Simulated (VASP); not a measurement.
# LiCl (Fm-3m) in VASP: settings compared

Aim: see how the results for LiCl move with the level of theory and the settings. Levels: r2SCAN, PBE. Tasks: G0W0 quasiparticle levels.

Everything below comes from runs of VASP 6.6.1. Logs are shortened: lines on timing, memory, paths and dates and some standing lists are left out, and cuts for length are marked.

## 1. The cell of the first run

The structure is cubic, space group Fm-3m (No. 225). The conventional cell has a = 5.112 Å, b = 5.112 Å, c = 5.112 Å, α = 90.00°, β = 90.00°, γ = 90.00°. Li (site symmetry m-3m) has 6 Cl at 2.56 Å within 3.4 Å. Cl (site symmetry m-3m) has 6 Li at 2.56 Å within 3.4 Å.

## 2. G0W0 quasiparticle levels, r2SCAN

POSCAR reads:

```
LiCl
1.0
    0.0000000000      2.5560369926      2.5560369926
    2.5560369926      0.0000000000      2.5560369926
    2.5560369926      2.5560369926      0.0000000000
Li Cl
1 1
Direct
    0.0000000000      0.0000000000      0.0000000000
    0.5000000000      0.5000000000      0.5000000000
```

INCAR.step1 reads:

```
SYSTEM = LiCl
ALGO = Normal ; EDIFF = 1E-8
ENCUT = 500 ; ISMEAR = 0
LASPH = .TRUE. ; LCHARG = .FALSE.
LMIXTAU = .TRUE. ; LREAL = .FALSE.
LWAVE = .TRUE. ; METAGGA = R2SCAN
NELM = 80 ; PREC = Accurate
SIGMA = 0.01
```

INCAR.step2 reads:

```
SYSTEM = LiCl
ALGO = Exact ; EDIFF = 1E-8
ENCUT = 500 ; ISMEAR = 0
ISTART = 1 ; LASPH = .TRUE.
LCHARG = .FALSE. ; LMIXTAU = .TRUE.
LOPTICS = .TRUE. ; LREAL = .FALSE.
LWAVE = .TRUE. ; METAGGA = R2SCAN
NBANDS = 48 ; NELM = 1
PREC = Accurate ; SIGMA = 0.01
```

INCAR.step3 reads:

```
SYSTEM = LiCl
ALGO = EVGW0 ; EDIFF = 1E-8
ENCUT = 500 ; ENCUTGW = 150.0
ISMEAR = 0 ; ISTART = 1
LASPH = .TRUE. ; LCHARG = .FALSE.
LMIXTAU = .TRUE. ; LREAL = .FALSE.
LWAVE = .FALSE. ; METAGGA = R2SCAN
NBANDS = 48 ; NBANDSGW = 12
NELMGW = 1 ; NOMEGA = 48
PREC = Accurate ; PRECFOCK = Fast
SIGMA = 0.01
```

KPOINTS reads:

```
k-points
0
G
  6 6 6
  0 0 0
```

Potentials or basis: VASP PAW PBE potentials, release 64 (Li_GW, Cl_GW).

Started as:

```
> cat potpaw_PBE.64/Li_GW/POTCAR potpaw_PBE.64/Cl_GW/POTCAR > POTCAR
> cp INCAR.step1 INCAR
> mpirun -np 1 vasp_std > vasp.out
> cp INCAR.step2 INCAR
> mpirun -np 1 vasp_std > vasp.out
> cp INCAR.step3 INCAR
> mpirun -np 1 vasp_std > vasp.out
```

OUTCAR:

```text
SYSTEM = LiCl
   EDIFF = 1E-8
   ENCUT = 500
   ENCUTGW = 150.0
   ISMEAR = 0
   ISTART = 1
   LASPH = .TRUE.
   LREAL = .FALSE.
   METAGGA = R2SCAN
   NELMGW = 1
   PREC = Accurate
   PRECFOCK = Fast

 ion  position               nearest neighbor table
   1  0.000  0.000  0.000-   2 2.56   2 2.56   2 2.56   2 2.56   2 2.56   2 2.56
   2  0.500  0.500  0.500-   1 2.56   1 2.56   1 2.56   1 2.56   1 2.56   1 2.56

  LATTYP: Found a face centered cubic cell.
 ALAT       =     5.1120739852

  Lattice vectors:

 A1 = (   0.0000000000,   2.5560369926,   2.5560369926)
 A2 = (   2.5560369926,   0.0000000000,   2.5560369926)
 A3 = (   2.5560369926,   2.5560369926,   0.0000000000)

Analysis of symmetry for initial positions (statically):
=====================================================================
 Subroutine PRICEL returns:
 Original cell was already a primitive cell.

 Routine SETGRP: Setting up the symmetry group for a
 face centered cubic supercell.

 Subroutine GETGRP returns: Found 48 space group operations
 (whereof 48 operations were pure point group operations)
 out of a pool of 48 trial point group operations.

The static configuration has the point symmetry O_h .

Analysis of symmetry for dynamics (positions and initial velocities):
=====================================================================
 Subroutine PRICEL returns:
 Original cell was already a primitive cell.

 Routine SETGRP: Setting up the symmetry group for a
 face centered cubic supercell.

 Subroutine GETGRP returns: Found 48 space group operations
 (whereof 48 operations were pure point group operations)
 out of a pool of 48 trial point group operations.

The dynamic configuration has the point symmetry O_h .

 Subroutine INISYM returns: Found 48 space group operations
 (whereof 48 operations are pure point group operations),
 and found     1 'primitive' translations

----------------------------------------------------------------------------------------

                                     Primitive cell

  volume of cell :      33.3988

  direct lattice vectors                    reciprocal lattice vectors
     0.000000000  2.556036993  2.556036993    -0.195615322  0.195615322  0.195615322
     2.556036993  0.000000000  2.556036993     0.195615322 -0.195615322  0.195615322
     2.556036993  2.556036993  0.000000000     0.195615322  0.195615322 -0.195615322

  length of vectors
     3.614782181  3.614782181  3.614782181     0.338815677  0.338815677  0.338815677

  position of ions in fractional coordinates (direct lattice)
     0.000000000  0.000000000  0.000000000
     0.500000000  0.500000000  0.500000000

  ion indices of the primitive-cell ions
   primitive index   ion index
                 1           1
                 2           2

----------------------------------------------------------------------------------------

 KPOINTS: k-points

Automatic generation of k-mesh.
 Grid dimensions read from file:
 generate k-points for:    6    6    6

 Generating k-lattice:

  Cartesian coordinates                     Fractional coordinates (reciprocal lattice)
    -0.032602554  0.032602554  0.032602554     0.166666667  0.000000000  0.000000000
     0.032602554 -0.032602554  0.032602554     0.000000000  0.166666667  0.000000000
     0.032602554  0.032602554 -0.032602554     0.000000000  0.000000000  0.166666667

  Length of vectors
     0.056469279  0.056469279  0.056469279

  Shift w.r.t. Gamma in fractional coordinates (k-lattice)
     0.000000000  0.000000000  0.000000000

 Subroutine IBZKPT returns following result:
 ===========================================

 Found     16 irreducible k-points:

 Following reciprocal coordinates:
            Coordinates               Weight
  0.000000  0.000000  0.000000      1.000000
  0.166667  0.000000  0.000000      8.000000
  0.333333  0.000000  0.000000      8.000000
  0.500000  0.000000  0.000000      4.000000
  0.166667  0.166667  0.000000      6.000000
  0.333333  0.166667  0.000000     24.000000
[... 8 lines left out ...]
 -0.333333  0.333333  0.166667     24.000000
 -0.333333  0.500000  0.166667     12.000000
   k-points           NKPTS =     16   k-points in BZ     NKDIM =    216   number of bands    NBANDS=     48
   number of dos      NEDOS =    301   number of ions     NIONS =      2
   total plane-waves  NPLWV =  21952
   dimension x,y,z NGX =    28 NGY =   28 NGZ =   28
   dimension x,y,z NGXF=    56 NGYF=   56 NGZF=   56
   ions per type =               1   1
   NGX,Y,Z   is equivalent  to a cutoff of  12.88, 12.88, 12.88 a.u.
   NGXF,Y,Z  is equivalent  to a cutoff of  25.75, 25.75, 25.75 a.u.
 SYSTEM =  LiCl
   PREC   = accura    normal or accurate (medium, high low for compatibility)
   ISTART =      1    job   : 0-new  1-cont  2-samecut
   ICHARG =      0    charge: 1-file 2-atom 10-const
   ISPIN  =      1    spin polarized calculation?
   LNONCOLLINEAR =      F non collinear calculations
   LSORBIT =      F    spin-orbit coupling
   LASPH  =      T    aspherical Exc in radial PAW
   ENCUT  =  500.0 eV  36.75 Ry    6.06 a.u.   6.59  6.59  6.59*2*pi/ulx,y,z
   NELM   =     60;   NELMIN=  2; NELMDL=  0     # of ELM steps
   EDIFF  = 0.1E-07   stopping-criterion for ELM
   LREAL  =      F    real-space projection
   EDIFFG = 0.1E-06   stopping-criterion for IOM
   NSW    =      0    number of steps for IOM
   IBRION =     -1    ionic relax: 0-MD 1-quasi-New 2-CG
   NFREE  =      0    steps in history (QN), initial steepest desc. (CG)
   ISIF   =      0    stress and relaxation
   ISYM   =      3    0-nonsym 1-usesym 2-fastsym
   POTIM  = 0.5000    time-step for ionic-motion
   TEBEG  =    0.0;   TEEND  =   0.0 temperature during run
   PSTRESS=    0.0 pullay stress
   NELECT =       8.0000    total number of electrons
   NUPDOWN=      -1.0000    fix difference up-down
   EMIN   =  10.00;   EMAX   =-10.00  energy-range for DOS
   EFERMI =   0.00;   METHOD = LEGACY
   ISMEAR =     0;   SIGMA  =   0.01  broadening in eV -4-tet -1-fermi 0-gaus
   EFERMI_NEDOS =   21; number of points for ismear=-14 and -15
   IALGO  =     38    algorithm
   IMIX   =      4    mixing-type and parameters
     AMIX     =   0.40;   BMIX     =  1.00
     AMIX_MAG =   1.60;   BMIX_MAG =  1.00
  volume/ion in A,a.u.               =      16.70       112.69
  Fermi-wavevector in a.u.,A,eV,Ry     =   1.016704  1.921291 14.064155  1.033686
  Thomas-Fermi vector in A             =   2.150062
   LORBIT       =      0    0 simple, 1 ext, 2 COOP (PROOUT), +10 PAW based schemes
   METAGGA = R2SCAN    functional components
   LHFCALC =     T    Hartree Fock is set to
   PRECFOCK=fast      Normal, Fast or Accurate (Low or Medium for compatibility)
   ENCUT4O =  -1.0   cutoff for four orbital integrals eV
   NKREDX  =     1    reduce k-point grid by
   NKREDY  =     1    reduce k-point grid by
   NKREDZ  =     1    reduce k-point grid by
   AEXX    =    1.0000 exact exchange contribution
   HFSCREEN=    0.0000 screening length (either q_TF or 0.3 A-1)
   HFSCREENC=   0.0000 screening length for correlation (either q_TF or 0.3 A-1)
   ENCUTFOCK=  -1.0 apply spherical cutoff to Coloumb kernel
   IVDW    =     0    specifies the selected vdW correction
   LEPSILON=     F    determine dielectric tensor
   LRPA    =     F    only Hartree local field effects (RPA)
   LRPAFORCE           =     F    calculate RPA forces
   ENCUTGW             = 150.0    cutoff for response function in eV
   ENCUTGWSOFT         = 120.0    soft cutoff for Coulomb kernel in GW response function in eV
   ENCUTLF             =  -1.0    cutoff for local field effects
   NELMGW              =     1    number of iterations in solving QP/BSE equation
   NELMHF              =     1    number of iterations in the inner HF iteration
   NKREDLFX            =     1    NKREDLFY  =   1   NKREDLFZ  =   1
 non-spin polarized calculation
 Gauss-broadening in eV      SIGMA  =   0.01
  energy-cutoff  :      500.00
  volume of cell :       33.40
 maximum number of plane-waves:       869
 NGX is ok and might be reduce to    28
  NGX = 16; NGY = 16; NGZ = 16
   NGX = 13   NGY = 13   NGZ = 13
 maximum number of plane-waves:       150

 QP shifts <psi_nk| G(iteration)W_0 |psi_nk>: iteration 1
 for sc-GW calculations column KS-energies equals QP-energies in previous step
 and V_xc(KS)=  KS-energies - (<T + V_ion + V_H > + <T+V_H+V_ion>^1  + <V_x>^1)

 k-point   1 :       0.0000    0.0000    0.0000
  band No.  KS-energies  QP-energies   sigma(KS)   V_xc(KS)     V^pw_x(r,r')   Z            occupation Imag(sigma)

      1     -15.3057     -15.9126     -16.4830     -15.7152     -24.1209       0.7904       2.0000       1.6543
      2      -1.2681      -2.5512     -16.7099     -15.1317     -18.9593       0.8130       2.0000       0.0648
      3      -1.2681      -2.5512     -16.7099     -15.1317     -18.9593       0.8130       2.0000       0.0648
      4      -1.2681      -2.5512     -16.7099     -15.1317     -18.9593       0.8130       2.0000       0.0648
      5       6.0200       6.6797      -7.3001      -8.0751      -4.0788       0.8513       0.0000      -0.0669
      6      11.2521      12.6288      -7.6866      -9.3173      -4.3188       0.8443       0.0000      -0.0821
      7      11.2521      12.6288      -7.6866      -9.3173      -4.3188       0.8443       0.0000      -0.0821
      8      11.2521      12.6288      -7.6866      -9.3173      -4.3188       0.8443       0.0000      -0.0821
      9      13.8502      15.6016      -8.6468     -10.7704      -4.9298       0.8247       0.0000      -0.1162
     10      13.8502      15.6016      -8.6468     -10.7704      -4.9298       0.8247       0.0000      -0.1162
     11      14.6014      15.2836      -5.4869      -6.3270      -1.3932       0.8120       0.0000      -0.1484
     12      14.6014      15.2836      -5.4869      -6.3270      -1.3932       0.8120       0.0000      -0.1484

 k-point   2 :       0.1667    0.0000    0.0000
  band No.  KS-energies  QP-energies   sigma(KS)   V_xc(KS)     V^pw_x(r,r')   Z            occupation Imag(sigma)
[... 225 lines left out ...]
      1     -14.4472     -14.8313     -16.9625     -16.4472     -24.5716       0.7454       2.0000       1.3678
      2      -3.8687      -5.5079     -14.9682     -12.9168     -17.5608       0.7991       2.0000       0.0913
      3      -2.9711      -4.5000     -15.4876     -13.5903     -17.9414       0.8058       2.0000       0.0796
      4      -2.3803      -3.8318     -15.9389     -14.1425     -18.3225       0.8080       2.0000       0.0736
      5       8.2363       9.3442      -7.0614      -8.3666      -3.8689       0.8489       0.0000      -0.0727
      6       8.7963       9.8945      -7.5891      -8.8835      -4.4153       0.8484       0.0000      -0.0726
      7      11.0177      12.1937      -7.1016      -8.5082      -3.5350       0.8361       0.0000      -0.0949
      8      11.1281      12.2598      -8.4218      -9.7906      -4.7930       0.8267       0.0000      -0.1007
      9      14.9638      15.8058      -6.8143      -7.8648      -2.6540       0.8016       0.0000      -0.1607
     10      16.8721      18.1341      -7.9747      -9.5627      -3.6485       0.7947       0.0000      -0.2093
     11      17.6328      19.6584      -9.8748     -12.4468      -5.4510       0.7875       0.0000      -0.2214
     12      18.4798      19.8952      -9.0336     -10.8274      -4.3747       0.7890       0.0000      -0.3551
```

It took 16 min on 1 thread of AMD EPYC 7R43 (Zen 3), shared host; peak memory 0.35 GiB.

What came out:

| Quantity | Value |
| --- | --- |
| Quasiparticle gap | 9.23 eV |
| Least direct quasiparticle gap | 9.23 eV |
| Band gap of the starting levels on the mesh | 7.29 eV |
| Least direct gap of the starting levels on the mesh | 7.29 eV |

Caveat: bands, screening cutoff and mesh are small and nothing is extrapolated, so the quasiparticle values aren't converged.

[end of part 1 of 2]
